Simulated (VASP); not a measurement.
Here is a VASP 6.6.1 calculation.

INCAR

```
ALGO     = Normal         # electronic algorithm
EDIFF    = 1E-6           # SCF threshold, eV
EDIFFG   = -0.005         # ionic threshold
ENCUT    = 600            # plane-wave cutoff, eV
GGA      = PE             # functional
IBRION   = 2              # ionic algorithm
ISIF     = 3              # what is computed and relaxed
ISMEAR   = -1             # smearing method
LASPH    = True           # aspherical terms in the spheres
LCHARG   = False          # write CHGCAR
LREAL    = False          # projectors in reciprocal space
LWAVE    = False          # write WAVECAR
NELM     = 60             # most SCF steps
NSW      = 32             # ionic steps
PREC     = Accurate       # precision mode
PSTRESS  = 110.0        
SIGMA    = 0.08           # smearing width, eV
```

Contents of KPOINTS:

```
k-points
0
Gamma
  11 11 15
```

POSCAR

```
Be
1.0
    3.4795946607      0.0000000000      0.0000000000
   -1.7397973303      3.0134173710      0.0000000000
    0.0000000000      0.0000000000      2.1211303489
Be
3
Direct
    0.0000000000      0.0000000000      0.0000000000
    0.3333333333      0.6666666667      0.5000000000
    0.6666666667      0.3333333333      0.5000000000
```

Potentials or basis: VASP PAW PBE potentials, release 64 (Be).

The run is started by

```bash
$ cat potpaw_PBE.64/Be/POTCAR > POTCAR
$ mpirun -np 1 vasp_std > vasp.out
```

Predict the relaxed cell.

a = 3.481 Å, b = 3.481 Å, c = 2.122 Å, α = 90.00°, β = 90.00°, γ = 120.00°.

What does it give for the relaxed volume?

7.42 Å³/atom.

Final structure:
```
Be
1.0
     3.48121    0.00000    0.00000
    -1.74061    3.01482    0.00000
     0.00000    0.00000    2.12185
Be
3
Direct
  0.00000 0.00000 0.00000
  0.33333 0.66667 0.50000
  0.66667 0.33333 0.50000
```

Caveat: the cell is relaxed towards a set pressure, so the run minimises the enthalpy, not the energy.

Cost: the PBE cell relaxation behind this (3 atoms in its input) took 29 s on one MPI rank of virtual AMD Turin. The host was shared with other jobs, which can slow a run.
